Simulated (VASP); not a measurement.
# PtSe2 (R3m) in VASP: single point with HSE06

Aim: the single point of PtSe2 with HSE06.

Everything below comes from runs of VASP 6.6.1. Logs are shortened: lines on timing, memory, paths and dates and some standing lists are left out, and cuts for length are marked.

### 1 The cell of the first run

It takes space group R3m (No. 160, trigonal). Conventional cell: a = 3.641 Å, b = 3.641 Å, c = 16.454 Å, α = 90.00°, β = 90.00°, γ = 120.00°. Pt (site symmetry 3m) has 6 Se at 2.54 to 2.57 Å within 3.4 Å. Se (site symmetry 3m) has 3 Pt at 2.57 Å and 4 Se at 2.90 to 3.33 Å within 3.4 Å. Within 3.4 Å of Se (site symmetry 3m) lie 3 Pt at 2.54 Å and 4 Se at 2.90 to 3.33 Å.

### 2 Single point, HSE06

POSCAR reads:

```
PtSe2
1.0
    1.8204971929      1.0510645444      5.4845021300
   -1.8204971929      1.0510645444      5.4845021300
    0.0000000000     -2.1021290888      5.4845021300
Pt Se
1 2
Direct
   -0.0007636755     -0.0007636755     -0.0007636755
    0.4219829436      0.4219829436      0.4219829436
    0.2454473985      0.2454473985      0.2454473985
```

INCAR.step1 reads:

```
ALGO = Normal ; EDIFF = 1E-5
ENCUT = 400 ; GGA = PE
GGA_COMPAT = False ; ISIF = 2
ISMEAR = 0 ; LASPH = True
LREAL = False ; LWAVE = True
NBANDS = 18 ; NELM = 120
PREC = Accurate ; SIGMA = 0.05
```

INCAR.step2 reads:

```
ALGO = Normal ; EDIFF = 1E-6
ENCUT = 400 ; GGA = PE
GGA_COMPAT = False ; HFSCREEN = 0.2079
ISIF = 2 ; ISMEAR = 0
ISTART = 1 ; LASPH = True
LCHARG = True ; LELF = True
LHFCALC = True ; LREAL = False
LVHAR = True ; LWAVE = False
NBANDS = 18 ; NELM = 120
PREC = Accurate ; PRECFOCK = Normal
SIGMA = 0.05
```

KPOINTS reads:

```
k-points
0
Gamma
  4 4 4
```

Potentials or basis: VASP PAW PBE potentials, release 64 (Pt, Se).

On the command line:

```console
$ cat potpaw_PBE.64/Pt/POTCAR potpaw_PBE.64/Se/POTCAR > POTCAR
$ cp INCAR.step1 INCAR
$ mpirun -np 1 vasp_std > vasp.out
$ cp INCAR.step2 INCAR
$ mpirun -np 1 vasp_std > vasp.out
```

OUTCAR:

```text
EDIFF = 1E-6
   ENCUT = 400
   GGA = PE
   HFSCREEN = 0.2079
   ISIF = 2
   ISMEAR = 0
   ISTART = 1
   LASPH = True
   LHFCALC = True
   LREAL = False
   NELM = 120
   PREC = Accurate
   PRECFOCK = Normal

 ion  position               nearest neighbor table
   1  0.999  0.999  0.999-   3 2.54   3 2.54   3 2.54   2 2.57   2 2.57   2 2.57
   2  0.422  0.422  0.422-   1 2.57   1 2.57   1 2.57
   3  0.245  0.245  0.245-   1 2.54   1 2.54   1 2.54

  LATTYP: Found a trigonal (rhomboedric) cell.
 ALAT       =     5.8735602763
 COS(alpha) =     0.8078646999

  Lattice vectors:

 A1 = (   1.8204971929,   1.0510645444,   5.4845021300)
 A2 = (  -1.8204971929,   1.0510645444,   5.4845021300)
 A3 = (   0.0000000000,  -2.1021290888,   5.4845021300)

Analysis of symmetry for initial positions (statically):
=====================================================================
 Subroutine PRICEL returns:
 Original cell was already a primitive cell.

 Routine SETGRP: Setting up the symmetry group for a
 trigonal (rhombohedral) supercell.

 Subroutine GETGRP returns: Found  6 space group operations
 (whereof  6 operations were pure point group operations)
 out of a pool of 12 trial point group operations.

The static configuration has the point symmetry C_3v.

Analysis of symmetry for dynamics (positions and initial velocities):
=====================================================================
 Subroutine PRICEL returns:
 Original cell was already a primitive cell.

 Routine SETGRP: Setting up the symmetry group for a
 trigonal (rhombohedral) supercell.

 Subroutine GETGRP returns: Found  6 space group operations
 (whereof  6 operations were pure point group operations)
 out of a pool of 12 trial point group operations.

The dynamic configuration has the point symmetry C_3v.

 Subroutine INISYM returns: Found  6 space group operations
 (whereof  6 operations are pure point group operations),
 and found     1 'primitive' translations

----------------------------------------------------------------------------------------

                                     Primitive cell

  volume of cell :      62.9663

  direct lattice vectors                    reciprocal lattice vectors
[... 82 lines left out ...]
   NFREE  =      0    steps in history (QN), initial steepest desc. (CG)
   ISIF   =      2    stress and relaxation
   ISYM   =      3    0-nonsym 1-usesym 2-fastsym
   POTIM  = 0.5000    time-step for ionic-motion
   TEBEG  =    0.0;   TEEND  =   0.0 temperature during run
   PSTRESS=    0.0 pullay stress
   NELECT =      22.0000    total number of electrons
   NUPDOWN=      -1.0000    fix difference up-down
   EMIN   =  10.00;   EMAX   =-10.00  energy-range for DOS
   EFERMI =   0.00;   METHOD = LEGACY
   ISMEAR =     0;   SIGMA  =   0.05  broadening in eV -4-tet -1-fermi 0-gaus
   EFERMI_NEDOS =   21; number of points for ismear=-14 and -15
   IALGO  =     38    algorithm
   IMIX   =      1    mixing-type and parameters
     AMIX     =   0.40;   BMIX     =  1.00
     AMIX_MAG =   1.60;   BMIX_MAG =  1.00
  volume/ion in A,a.u.               =      20.99       141.64
  Fermi-wavevector in a.u.,A,eV,Ry     =   1.153045  2.178940 18.089135  1.329514
  Thomas-Fermi vector in A             =   2.289692
   LORBIT       =      0    0 simple, 1 ext, 2 COOP (PROOUT), +10 PAW based schemes
   GGA     = PE    functional components
   LHFCALC =     T    Hartree Fock is set to
   PRECFOCK=normal    Normal, Fast or Accurate (Low or Medium for compatibility)
   ENCUT4O =  -1.0   cutoff for four orbital integrals eV
   NKREDX  =     1    reduce k-point grid by
   NKREDY  =     1    reduce k-point grid by
   NKREDZ  =     1    reduce k-point grid by
   AEXX    =    0.2500 exact exchange contribution
   HFSCREEN=    0.2079 screening length (either q_TF or 0.3 A-1)
   HFSCREENC=   0.2079 screening length for correlation (either q_TF or 0.3 A-1)
   ENCUTFOCK=  -1.0 apply spherical cutoff to Coloumb kernel
   IVDW    =     0    specifies the selected vdW correction
   LEPSILON=     F    determine dielectric tensor
   LRPA    =     F    only Hartree local field effects (RPA)
 non-spin polarized calculation
 Gauss-broadening in eV      SIGMA  =   0.05
  energy-cutoff  :      400.00
  volume of cell :       62.97
 maximum number of plane-waves:      1160
 NGX is ok and might be reduce to    40

 number of electron      22.0000000 magnetization

 Free energy of the ion-electron system (eV)
  ---------------------------------------------------
  ext. energy  EPLUGINS =         0.00000000
  ---------------------------------------------------
  free energy    TOTEN  =       -15.77745285 eV

  energy without entropy =      -15.77381405  energy(sigma->0) =      -15.77563345

 E-fermi :   5.7777     XC(G=0):  -8.7026

 val. band max:        5.7698182307   @ k =  -0.2500   0.5000   0.2500
 cond. band min:       6.1186122851   @ k =   0.5000   0.5000   0.5000
 fundamental gap:      0.3487940544
 Fermi energy:         5.7776827903

 k-point     1 :       0.0000    0.0000    0.0000
  band No.  band energies     occupation
      1     -11.4370      2.00000
      2      -8.6537      2.00000
      3      -2.5672      2.00000
      4      -0.1516      2.00000
      5      -0.1516      2.00000
      6       0.8012      2.00000
[... 250 lines left out ...]
      5      -0.2052      2.00000
      6       0.8710      2.00000
[... 10 lines left out ...]
     17      13.9659      0.00000
     18      15.5735      0.00000

------------------------ aborting loop because EDIFF is reached ----------------------------------------

  FORCE on cell =-STRESS in cart. coord.  units (eV):
  Direction    XX          YY          ZZ          XY          YZ          ZX
  --------------------------------------------------------------------------------------
  -------------------------------------------------------------------------------------
  Total       -0.3710025     -0.3710025     -0.2109702      0.0000000      0.0000000     -0.0000000
  in kB       -9.4401646     -9.4401646     -5.3681411      0.0000000      0.0000000     -0.0000000
  external PRESSURE =      -8.0828234 kB  Pullay stress =       0.0000000 kB

 VOLUME and BASIS-vectors are now :
 -----------------------------------------------------------------------------
  energy-cutoff  :      400.00
  volume of cell :       62.97
      direct lattice vectors                 reciprocal lattice vectors
     1.820497193  1.051064544  5.484502130     0.274650245  0.158569393  0.060777319
    -1.820497193  1.051064544  5.484502130    -0.274650245  0.158569393  0.060777319
     0.000000000 -2.102129089  5.484502130     0.000000000 -0.317138786  0.060777319

 POSITION                                       TOTAL-FORCE (eV/Angst)
 -----------------------------------------------------------------------------------
      0.00000      0.00000     16.44094         0.000000      0.000000      0.076618
      0.00000      0.00000      6.94310         0.000000      0.000000     -0.463236
      0.00000      0.00000      4.03847         0.000000      0.000000      0.386618
 -----------------------------------------------------------------------------------
    total drift:                                0.000000     -0.000000     -0.000349

  FREE ENERGIE OF THE ION-ELECTRON SYSTEM (eV)
  ---------------------------------------------------
  free  energy   TOTEN  =       -15.7774528542 eV

  energy  without entropy=      -15.7738140527  energy(sigma->0) =      -15.77563345
```

OUTCAR.step1:

```text
EDIFF = 1E-5
   ENCUT = 400
   GGA = PE
   ISIF = 2
[... 487 lines left out ...]
      0.00000      0.00000     16.44094         0.000000     -0.000000      0.023796
      0.00000      0.00000      6.94310         0.000000      0.000000      0.314418
      0.00000      0.00000      4.03847         0.000000      0.000000     -0.338214
 -----------------------------------------------------------------------------------
    total drift:                                0.000000      0.000000     -0.000107

  FREE ENERGIE OF THE ION-ELECTRON SYSTEM (eV)
  ---------------------------------------------------
  free  energy   TOTEN  =       -13.0940772651 eV

  energy  without entropy=      -13.0914301538  energy(sigma->0) =      -13.09275371
```

Run time: 49 min. Hardware: 1 thread of Oxide Virtual Turin-like, shared host; peak memory 0.32 GiB.

What came out:

```
Free energy            : -15.7775 eV
Pressure               : -0.8 GPa
Largest force          : 0.463 eV/Å
Band gap on the k mesh : zero (bands 11 and 12 overlap by 0.84 eV)
```

Forces in eV/Å, atoms in the order of the input:
```
Pt   0.000  0.000  0.077
Se   0.000  0.000 -0.463
Se   0.000  0.000  0.387
```

Caveat: the k points lie up to 0.51 Å⁻¹ apart, too coarse for converged energies and pressures of a metal; the PAW data sets were made with another functional, which shifts forces and pressure a little; spin-orbit coupling is left out, which moves the levels of the heavy elements.

The gap in the log of VASP goes by the Fermi energy; the results here count the filled bands.